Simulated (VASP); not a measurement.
# Si4B (P6/mmm) in VASP: notebook, part 2 of 3

VASP 6.6.1. Earlier steps stand in the parts before.

## (4) Relaxation of cell and atoms, PBE

File INCAR:

```
SYSTEM = Si4B
PREC = Accurate
ENCUT = 600
EDIFF = 1E-6
ISMEAR = 0
SIGMA = 0.1
LREAL = .FALSE.
LASPH = .TRUE.
NELM = 60
ALGO = Normal
ISIF = 3
LWAVE = .FALSE.
LCHARG = .FALSE.
GGA = PE
IBRION = 2
NSW = 90
EDIFFG = -0.04
```

File KPOINTS:

```
regular mesh
0
G
  6 6 4
  0 0 0
```

File POSCAR:

```
Si4B
1.0
    4.0198385400      0.0000000000      0.0000000000
   -2.0099192700      3.4812823000      0.0000000000
    0.0000000000      0.0000000000      5.9442271400
Si B
4 1
Direct
    0.0000000000      0.0000000000      0.1786914500
    0.0000000000      0.0000000000      0.8213085500
    0.3333333300      0.6666666700      0.0000000000
    0.6666666700      0.3333333300      0.0000000000
    0.0000000000      0.0000000000      0.5000000000
```

Potentials or basis: VASP PAW PBE potentials, release 64 (Si, B).

Run with:

```sh
cat potpaw_PBE.64/Si/POTCAR potpaw_PBE.64/B/POTCAR > POTCAR
mpirun -np 1 vasp_std > vasp.out
```

OUTCAR:

```text
SYSTEM = Si4B
   PREC = Accurate
   ENCUT = 600
   EDIFF = 1E-6
   ISMEAR = 0
   LREAL = .FALSE.
   LASPH = .TRUE.
   NELM = 60
   ISIF = 3
   GGA = PE
   IBRION = 2
   NSW = 90
   EDIFFG = -0.04

 ion  position               nearest neighbor table
   1  0.000  0.000  0.179-   5 1.91   2 2.12   4 2.55   3 2.55   4 2.55   3 2.55   4 2.55   3 2.55

   2  0.000  0.000  0.821-   5 1.91   1 2.12   4 2.55   3 2.55   4 2.55   3 2.55   4 2.55   3 2.55

   3  0.333  0.667  0.000-   4 2.32   4 2.32   4 2.32   1 2.55   2 2.55   2 2.55   1 2.55   2 2.55
                             1 2.55
   4  0.667  0.333  0.000-   3 2.32   3 2.32   3 2.32   1 2.55   2 2.55   1 2.55   2 2.55   1 2.55
                             2 2.55
   5  0.000  0.000  0.500-   1 1.91   2 1.91

  LATTYP: Found a hexagonal cell.
 ALAT       =     4.0198385400
 C/A-ratio  =     1.4787228594

  Lattice vectors:

 A1 = (   4.0198385400,   0.0000000000,   0.0000000000)
 A2 = (  -2.0099192700,   3.4812823000,   0.0000000000)
 A3 = (   0.0000000000,   0.0000000000,   5.9442271400)

Analysis of symmetry for initial positions (statically):
=====================================================================
 Subroutine PRICEL returns:
 Original cell was already a primitive cell.

 Routine SETGRP: Setting up the symmetry group for a
 hexagonal supercell.

 Subroutine GETGRP returns: Found 24 space group operations
 (whereof 24 operations were pure point group operations)
 out of a pool of 24 trial point group operations.

The static configuration has the point symmetry D_6h.

Analysis of symmetry for dynamics (positions and initial velocities):
=====================================================================
 Subroutine PRICEL returns:
 Original cell was already a primitive cell.

 Routine SETGRP: Setting up the symmetry group for a
 hexagonal supercell.

 Subroutine GETGRP returns: Found 24 space group operations
 (whereof 24 operations were pure point group operations)
 out of a pool of 24 trial point group operations.

The dynamic configuration has the point symmetry D_6h.

 Subroutine INISYM returns: Found 24 space group operations
 (whereof 24 operations are pure point group operations),
 and found     1 'primitive' translations

----------------------------------------------------------------------------------------

                                     Primitive cell

  volume of cell :      83.1847

  direct lattice vectors                    reciprocal lattice vectors
     4.019838540  0.000000000  0.000000000     0.248766210  0.143625238  0.000000000
    -2.009919270  3.481282300  0.000000000     0.000000000  0.287250477  0.000000000
     0.000000000  0.000000000  5.944227140     0.000000000  0.000000000  0.168230449

  length of vectors
     4.019838540  4.019838545  5.944227140     0.287250477  0.287250477  0.168230449

  position of ions in fractional coordinates (direct lattice)
     0.000000000  0.000000000  0.178691450
     0.000000000  0.000000000  0.821308550
     0.333333330  0.666666670  0.000000000
     0.666666670  0.333333330  0.000000000
     0.000000000  0.000000000  0.500000000

  ion indices of the primitive-cell ions
   primitive index   ion index
                 1           1
                 2           2
                 3           3
                 4           4
                 5           5

----------------------------------------------------------------------------------------

 KPOINTS: regular mesh

Automatic generation of k-mesh.
 Grid dimensions read from file:
 generate k-points for:    6    6    4

 Generating k-lattice:

  Cartesian coordinates                     Fractional coordinates (reciprocal lattice)
     0.041461035  0.023937540  0.000000000     0.166666667  0.000000000  0.000000000
     0.000000000  0.047875079  0.000000000     0.000000000  0.166666667  0.000000000
     0.000000000  0.000000000  0.042057612     0.000000000  0.000000000  0.250000000

  Length of vectors
     0.047875079  0.047875079  0.042057612

  Shift w.r.t. Gamma in fractional coordinates (k-lattice)
     0.000000000  0.000000000  0.000000000

 Subroutine IBZKPT returns following result:
 ===========================================

 Found     21 irreducible k-points:

 Following reciprocal coordinates:
            Coordinates               Weight
  0.000000  0.000000  0.000000      1.000000
  0.166667 -0.000000  0.000000      6.000000
  0.333333  0.000000  0.000000      6.000000
  0.500000 -0.000000  0.000000      3.000000
  0.166667  0.166667  0.000000      6.000000
  0.333333  0.166667  0.000000     12.000000
[... 13 lines left out ...]
  0.333333  0.166667  0.500000     12.000000
  0.333333  0.333333  0.500000      2.000000
   k-points           NKPTS =     21   k-points in BZ     NKDIM =     21   number of bands    NBANDS=     13
   number of dos      NEDOS =    301   number of ions     NIONS =      5
   total plane-waves  NPLWV =  49152
   dimension x,y,z NGX =    32 NGY =   32 NGZ =   48
   dimension x,y,z NGXF=    64 NGYF=   64 NGZF=   96
   ions per type =               4   1
   NGX,Y,Z   is equivalent  to a cutoff of  13.23, 13.23, 13.42 a.u.
   NGXF,Y,Z  is equivalent  to a cutoff of  26.47, 26.47, 26.85 a.u.
 SYSTEM =  Si4B
   PREC   = accura    normal or accurate (medium, high low for compatibility)
   ISTART =      0    job   : 0-new  1-cont  2-samecut
   ICHARG =      2    charge: 1-file 2-atom 10-const
   ISPIN  =      1    spin polarized calculation?
   LNONCOLLINEAR =      F non collinear calculations
   LSORBIT =      F    spin-orbit coupling
   LASPH  =      T    aspherical Exc in radial PAW
   ENCUT  =  600.0 eV  44.10 Ry    6.64 a.u.   8.03  8.03 11.87*2*pi/ulx,y,z
   NELM   =     60;   NELMIN=  2; NELMDL= -5     # of ELM steps
   EDIFF  = 0.1E-05   stopping-criterion for ELM
   LREAL  =      F    real-space projection
   EDIFFG = -.4E-01   stopping-criterion for IOM
   NSW    =     90    number of steps for IOM
   IBRION =      2    ionic relax: 0-MD 1-quasi-New 2-CG
   NFREE  =      1    steps in history (QN), initial steepest desc. (CG)
   ISIF   =      3    stress and relaxation
   ISYM   =      2    0-nonsym 1-usesym 2-fastsym
   POTIM  = 0.5000    time-step for ionic-motion
   TEBEG  =    0.0;   TEEND  =   0.0 temperature during run
   PSTRESS=    0.0 pullay stress
   NELECT =      19.0000    total number of electrons
   NUPDOWN=      -1.0000    fix difference up-down
   EMIN   =  10.00;   EMAX   =-10.00  energy-range for DOS
   EFERMI =   0.00;   METHOD = LEGACY
   ISMEAR =     0;   SIGMA  =   0.10  broadening in eV -4-tet -1-fermi 0-gaus
   EFERMI_NEDOS =   21; number of points for ismear=-14 and -15
   IALGO  =     38    algorithm
   IMIX   =      4    mixing-type and parameters
     AMIX     =   0.40;   BMIX     =  1.00
     AMIX_MAG =   1.60;   BMIX_MAG =  1.00
  volume/ion in A,a.u.               =      16.64       112.27
  Fermi-wavevector in a.u.,A,eV,Ry     =   1.000718  1.891082 13.625365  1.001436
  Thomas-Fermi vector in A             =   2.133093
   LORBIT       =      0    0 simple, 1 ext, 2 COOP (PROOUT), +10 PAW based schemes
   GGA     = PE    functional components
   LHFCALC =     F    Hartree Fock is set to
   AEXX    =    0.0000 exact exchange contribution
   IVDW    =     0    specifies the selected vdW correction
   LEPSILON=     F    determine dielectric tensor
   LRPA    =     F    only Hartree local field effects (RPA)
 conjugate gradient relaxation of ions
 non-spin polarized calculation
 Gauss-broadening in eV      SIGMA  =   0.10
  energy-cutoff  :      600.00
  volume of cell :       83.18
 maximum number of plane-waves:      2804
   NGX = 17   NGY = 17   NGZ = 23

--------------------------------------- Ionic step        1  -------------------------------------------

 number of electron      19.0000000 magnetization

 Free energy of the ion-electron system (eV)
  ---------------------------------------------------
  ext. energy  EPLUGINS =         0.00000000
  ---------------------------------------------------
  free energy    TOTEN  =       -22.18557860 eV

  energy without entropy =      -22.16801783  energy(sigma->0) =      -22.17679821

------------------------ aborting loop because EDIFF is reached ----------------------------------------

  FORCE on cell =-STRESS in cart. coord.  units (eV):
  Direction    XX          YY          ZZ          XY          YZ          ZX
  --------------------------------------------------------------------------------------
  -------------------------------------------------------------------------------------
  Total        5.9065511      5.9065511     11.0020318      0.0000000     -0.0000000     -0.0000000
  in kB      113.7630684    113.7630687    211.9045240      0.0000000     -0.0000000     -0.0000000
  external PRESSURE =     146.4768870 kB  Pullay stress =       0.0000000 kB
[... 297 lines left out ...]
  energy  without entropy=      -23.3876528002  energy(sigma->0) =      -23.39510406

--------------------------------------- Ionic step        9  -------------------------------------------

 number of electron      19.0000000 magnetization

 Free energy of the ion-electron system (eV)
  ---------------------------------------------------
  ext. energy  EPLUGINS =         0.00000000
  ---------------------------------------------------
  free energy    TOTEN  =       -23.40286630 eV

  energy without entropy =      -23.38741178  energy(sigma->0) =      -23.39513904

 E-fermi :   5.0190     XC(G=0):  -9.2670

 val. band max:        4.9728255961   @ k =   0.3333   0.3333   0.2500
 cond. band min:       5.0219369059   @ k =   0.3333   0.0000   0.2500
 fundamental gap:      0.0491113098
 Fermi energy:         5.0190020350

 k-point     1 :       0.0000    0.0000    0.0000
  band No.  band energies     occupation
      1      -8.4394      2.00000
      2      -3.3568      2.00000
      3      -2.9015      2.00000
      4       2.1607      2.00000
      5       2.1607      2.00000
      6       2.5392      2.00000
      7       2.5392      2.00000
      8       2.6947      2.00000
      9       3.6442      2.00000
     10       4.6239      2.00000
     11       6.5905      0.00000
     12       6.5905      0.00000
     13       6.8252      0.00000
[... 350 lines left out ...]
  FREE ENERGIE OF THE ION-ELECTRON SYSTEM (eV)
  ---------------------------------------------------
  free  energy   TOTEN  =       -23.4028662952 eV

  energy  without entropy=      -23.3874117776  energy(sigma->0) =      -23.39513904

 reached required accuracy - stopping structural energy minimisation
```

CONTCAR:

```text
Si4B
   1.00000000000000
     4.0710448831703774   -0.0000000000000000    0.0000000000000000
    -2.0355224415851887    3.5256282941947190    0.0000000000000000
     0.0000000000000000    0.0000000000000000    6.5278502876645454
  Si              B
     4     1
Direct
     0.0000000000000000    0.0000000000000000    0.2092802214575421
     0.0000000000000000    1.0000000000000000    0.7907197785424580
     0.3333333300000021    0.6666666699999979    1.0000000000000000
     0.6666666699999979    0.3333333300000021    0.0000000000000000
     0.0000000000000000    0.0000000000000000    0.5000000000000000

  0.00000000E+00  0.00000000E+00  0.00000000E+00
  0.00000000E+00  0.00000000E+00  0.00000000E+00
  0.00000000E+00  0.00000000E+00  0.00000000E+00
  0.00000000E+00  0.00000000E+00  0.00000000E+00
  0.00000000E+00  0.00000000E+00  0.00000000E+00
```

It took 2.6 min on 1 thread of Intel Xeon 8259CL, shared host; peak memory 0.19 GiB.

What came out:

| Quantity | Value |
| --- | --- |
| Free energy | -23.4029 eV |
| Relaxed volume | 18.74 Å³/atom |
| Relaxed cell | a = 4.071 Å, b = 4.071 Å, c = 6.528 Å, α = 90.00°, β = 90.00°, γ = 120.00° |
| Space group after relaxing (to 0.1 Å) | P6/mmm (No. 191) |
| Energy gained by relaxing | 243.5 meV/atom |
| Ionic steps | 9 |
| Pressure after relaxing | 0.0 GPa |
| Largest force after relaxing | 0.026 eV/Å |
| Band gap on the k mesh | zero (an odd number of electrons rules out a gap without spin polarisation) |

Forces on the atoms (eV/Å):
```
Si   0.000  0.000 -0.026
Si   0.000  0.000  0.026
Si   0.000  0.000  0.000
Si   0.000  0.000  0.000
B    0.000  0.000  0.000
```

Stress tensor (GPa, compression positive):
```
-0.08  0.00  0.00
 0.00 -0.08  0.00
 0.00  0.00  0.30
```

The path:
| step | energy change (eV) | largest force (eV/Å) | pressure (GPa) | volume (Å³) |
| --- | --- | --- | --- | --- |
| 1 | 0.0000 | 5.1109 | 14.65 | 83.18 |
| 2 | -0.9423 | 1.5093 | -3.15 | 102.80 |
| 3 | -1.1286 | 0.1904 | 0.40 | 95.01 |
| 4 | -1.1297 | 0.3315 | -0.15 | 95.79 |
| 5 | -1.1934 | 0.4445 | -1.96 | 96.33 |
| 6 | -1.1950 | 0.3643 | -1.77 | 96.26 |
| 7 | -1.2170 | 0.0677 | -0.13 | 93.76 |
| 8 | -1.2170 | 0.0663 | -0.12 | 93.75 |
| 9 | -1.2173 | 0.0264 | 0.05 | 93.69 |

Final structure:
```
Si B
1.0
     4.07104    0.00000    0.00000
    -2.03552    3.52563    0.00000
     0.00000    0.00000    6.52785
Si B
4 1
Direct
  0.00000 0.00000 0.20928
  0.00000 0.00000 0.79072
  0.33333 0.66667 0.00000
  0.66667 0.33333 0.00000
  0.00000 0.00000 0.50000
```

Caveat: an odd number of electrons without spin polarisation forces a metal; a magnetic or distorted state may lie lower.

(Part 2 of 3 ends here.)

The gap in the log of VASP goes by the Fermi energy; the results here count the filled bands.